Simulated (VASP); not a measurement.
# Ru (P6_3/mmc) in VASP: further runs

Runs on Ru. Level: LDA. Tasks: single point, relaxation of cell and atoms.

All numbers are computed with VASP 6.6.1; they aren't measurements. Logs are shortened: lines on timing, memory, paths and dates and some standing lists are left out, and cuts for length are marked.

## 1. The cell of the first run

The structure is hexagonal, space group P6_3/mmc (No. 194). Conventional cell: a = 3.971 Å, b = 3.971 Å, c = 5.438 Å, α = 90.00°, β = 90.00°, γ = 120.00°. Within 3.0 Å of Ru (site symmetry 3m) lie 4 Ru at 2.30 to 2.33 Å.

## 2. Single point, LDA

The input, INCAR:

```
ALGO = Fast ; EDIFF = 1E-7
ENCUT = 520 ; ISIF = 2
ISMEAR = 0 ; LASPH = T
LCHARG = F ; LREAL = F
LWAVE = F ; NBANDS = 36
NELM = 100 ; PREC = Accurate
SIGMA = 0.1
```

The input, KPOINTS:

```
k-points
0
Gamma
  12 12 8
```

The input, POSCAR:

```
Ru
1.0
    3.9711239389      0.0000000001      0.0000000000
   -1.9855619695      3.4390942126      0.0000000000
    0.0000000000      0.0000000000      5.4383731120
Ru
4
Direct
    0.3333333333      0.6666666667      0.0387125081
    0.6666666667      0.3333333333      0.5387125081
    0.3333333333      0.6666666667      0.4612874919
    0.6666666667      0.3333333333      0.9612874919
```

Potentials or basis: VASP PAW LDA potentials, release 64 (Ru_pv).

On the command line:

```sh
> cat potpaw_LDA.64/Ru_pv/POTCAR > POTCAR
> mpirun -np 1 vasp_std > vasp.out
```

OUTCAR:

```text
EDIFF = 1E-7
   ENCUT = 520
   ISIF = 2
   ISMEAR = 0
   LASPH = T
   LREAL = F
   NELM = 100
   PREC = Accurate

 ion  position               nearest neighbor table
   1  0.333  0.667  0.039-   3 2.30   4 2.33   4 2.33   4 2.33   3 3.14
   2  0.667  0.333  0.539-   4 2.30   3 2.33   3 2.33   3 2.33   4 3.14
   3  0.333  0.667  0.461-   1 2.30   2 2.33   2 2.33   2 2.33   1 3.14
   4  0.667  0.333  0.961-   2 2.30   1 2.33   1 2.33   1 2.33   2 3.14

  LATTYP: Found a hexagonal cell.
 ALAT       =     3.9711239389
 C/A-ratio  =     1.3694795719

  Lattice vectors:

 A1 = (   3.9711239389,   0.0000000001,   0.0000000000)
 A2 = (  -1.9855619695,   3.4390942126,   0.0000000000)
 A3 = (   0.0000000000,   0.0000000000,   5.4383731120)

Analysis of symmetry for initial positions (statically):
=====================================================================
 Subroutine PRICEL returns:
 Original cell was already a primitive cell.

 Routine SETGRP: Setting up the symmetry group for a
 hexagonal supercell.

 Subroutine GETGRP returns: Found 24 space group operations
 (whereof 12 operations were pure point group operations)
 out of a pool of 24 trial point group operations.

The static configuration has the point symmetry D_3d.
 The point group associated with its full space group is D_6h.

Analysis of symmetry for dynamics (positions and initial velocities):
=====================================================================
 Subroutine PRICEL returns:
 Original cell was already a primitive cell.

 Routine SETGRP: Setting up the symmetry group for a
 hexagonal supercell.

 Subroutine GETGRP returns: Found 24 space group operations
 (whereof 12 operations were pure point group operations)
 out of a pool of 24 trial point group operations.

The dynamic configuration has the point symmetry D_3d.
 The point group associated with its full space group is D_6h.

 Subroutine INISYM returns: Found 24 space group operations
 (whereof 12 operations are pure point group operations),
 and found     1 'primitive' translations

----------------------------------------------------------------------------------------

[... 86 lines left out ...]
 SYSTEM =  unknown system
   PREC   = accura    normal or accurate (medium, high low for compatibility)
   ISTART =      0    job   : 0-new  1-cont  2-samecut
   ICHARG =      2    charge: 1-file 2-atom 10-const
   ISPIN  =      1    spin polarized calculation?
   LNONCOLLINEAR =      F non collinear calculations
   LSORBIT =      F    spin-orbit coupling
   LASPH  =      T    aspherical Exc in radial PAW
   ENCUT  =  520.0 eV  38.22 Ry    6.18 a.u.   7.38  7.38 10.11*2*pi/ulx,y,z
   NELM   =    100;   NELMIN=  2; NELMDL= -5     # of ELM steps
   EDIFF  = 0.1E-06   stopping-criterion for ELM
   LREAL  =      F    real-space projection
   EDIFFG = 0.1E-05   stopping-criterion for IOM
   NSW    =      0    number of steps for IOM
   IBRION =     -1    ionic relax: 0-MD 1-quasi-New 2-CG
   NFREE  =      0    steps in history (QN), initial steepest desc. (CG)
   ISIF   =      2    stress and relaxation
   ISYM   =      2    0-nonsym 1-usesym 2-fastsym
   POTIM  = 0.5000    time-step for ionic-motion
   TEBEG  =    0.0;   TEEND  =   0.0 temperature during run
   PSTRESS=    0.0 pullay stress
   NELECT =      56.0000    total number of electrons
   NUPDOWN=      -1.0000    fix difference up-down
   EMIN   =  10.00;   EMAX   =-10.00  energy-range for DOS
   EFERMI =   0.00;   METHOD = LEGACY
   ISMEAR =     0;   SIGMA  =   0.10  broadening in eV -4-tet -1-fermi 0-gaus
   EFERMI_NEDOS =   21; number of points for ismear=-14 and -15
   IALGO  =     68    algorithm
   IMIX   =      4    mixing-type and parameters
     AMIX     =   0.40;   BMIX     =  1.00
     AMIX_MAG =   1.60;   BMIX_MAG =  1.00
  volume/ion in A,a.u.               =      18.57       125.30
  Fermi-wavevector in a.u.,A,eV,Ry     =   1.490031  2.815751 30.207556  2.220193
  Thomas-Fermi vector in A             =   2.602865
   LORBIT       =      0    0 simple, 1 ext, 2 COOP (PROOUT), +10 PAW based schemes
   GGA     = CA    functional components
   LHFCALC =     F    Hartree Fock is set to
   AEXX    =    0.0000 exact exchange contribution
   IVDW    =     0    specifies the selected vdW correction
   LEPSILON=     F    determine dielectric tensor
   LRPA    =     F    only Hartree local field effects (RPA)
 non-spin polarized calculation
 RMM-DIIS sequential band-by-band and
 Gauss-broadening in eV      SIGMA  =   0.10
  energy-cutoff  :      520.00
  volume of cell :       74.27
 maximum number of plane-waves:      2030
 NGX is ok and might be reduce to    30

 number of electron      56.0000037 magnetization

 Free energy of the ion-electron system (eV)
  ---------------------------------------------------
  ext. energy  EPLUGINS =         0.00000000
  ---------------------------------------------------
  free energy    TOTEN  =       -37.34802832 eV

  energy without entropy =      -37.32554024  energy(sigma->0) =      -37.33678428

 E-fermi :   8.1021     XC(G=0): -12.1304

 val. band max:        8.1005606645   @ k =   0.4167   0.1667   0.5000
 cond. band min:       8.1059624439   @ k =   0.4167   0.1667   0.1250
 fundamental gap:      0.0054017794
 Fermi energy:         8.1021109064

 k-point     1 :       0.0000    0.0000    0.0000
  band No.  band energies     occupation
      1     -35.3949      2.00000
      2     -35.3771      2.00000
      3     -35.3771      2.00000
      4     -35.2373      2.00000
      5     -35.2373      2.00000
      6     -35.1344      2.00000
[... 925 lines left out ...]
     35      11.9878      0.00000
     36      13.5247      0.00000

 [... further k-points ...]
[... 5 lines left out ...]
  --------------------------------------------------------------------------------------
  -------------------------------------------------------------------------------------
  Total        0.4039048      0.4039048      0.4443028      0.0000000      0.0000000      0.0000000
  in kB        8.7129067      8.7129067      9.5843599      0.0000000      0.0000000      0.0000000
  external PRESSURE =       9.0033911 kB  Pullay stress =       0.0000000 kB

 VOLUME and BASIS-vectors are now :
 -----------------------------------------------------------------------------
  energy-cutoff  :      520.00
  volume of cell :       74.27
      direct lattice vectors                 reciprocal lattice vectors
     3.971123939  0.000000000  0.000000000     0.251817877  0.145387119  0.000000000
    -1.985561969  3.439094213  0.000000000    -0.000000000  0.290774238  0.000000000
     0.000000000  0.000000000  5.438373112     0.000000000  0.000000000  0.183878520

 POSITION                                       TOTAL-FORCE (eV/Angst)
 -----------------------------------------------------------------------------------
     -0.00000      2.29273      0.21053        -0.000000      0.000000     -0.069487
      1.98556      1.14636      2.92972        -0.000000     -0.000000     -0.069487
     -0.00000      2.29273      2.50865         0.000000      0.000000      0.069487
      1.98556      1.14636      5.22784         0.000000     -0.000000      0.069487
 -----------------------------------------------------------------------------------
    total drift:                               -0.000000     -0.000000     -0.000000

  FREE ENERGIE OF THE ION-ELECTRON SYSTEM (eV)
  ---------------------------------------------------
  free  energy   TOTEN  =       -37.3480283225 eV

  energy  without entropy=      -37.3255402366  energy(sigma->0) =      -37.33678428
```

stdout:

```text
POSCAR found type information on POSCAR Ru
 POSCAR found :  1 types and       4 ions
 scaLAPACK will be used
 LDA part: xc-table for (Slater(with rela. corr.)+CA(PZ))
 , standard interpolation
 POSCAR, INCAR and KPOINTS ok, starting setup
 FFT: planning ... GRIDC
 FFT: planning ... GRID_SOFT
 FFT: planning ... GRID
 WAVECAR not read
 entering main loop
```

It took 7.3 min on 1 thread of Intel Xeon Platinum 8259CL at 2.50GHz (Skylake/Cascade Lake), shared host; peak memory 0.28 GiB.

What came out:

| Property | Result |
| --- | --- |
| Free energy | -37.3480 eV |
| Pressure | 0.9 GPa |
| Largest force | 0.069 eV/Å |
| Band gap on the k mesh | zero (bands 28 and 29 overlap by 2.13 eV) |

Forces on the atoms (eV/Å):
```
Ru   0.000  0.000 -0.069
Ru   0.000  0.000 -0.069
Ru   0.000  0.000  0.069
Ru   0.000  0.000  0.069
```

[end of part 1 of 2]
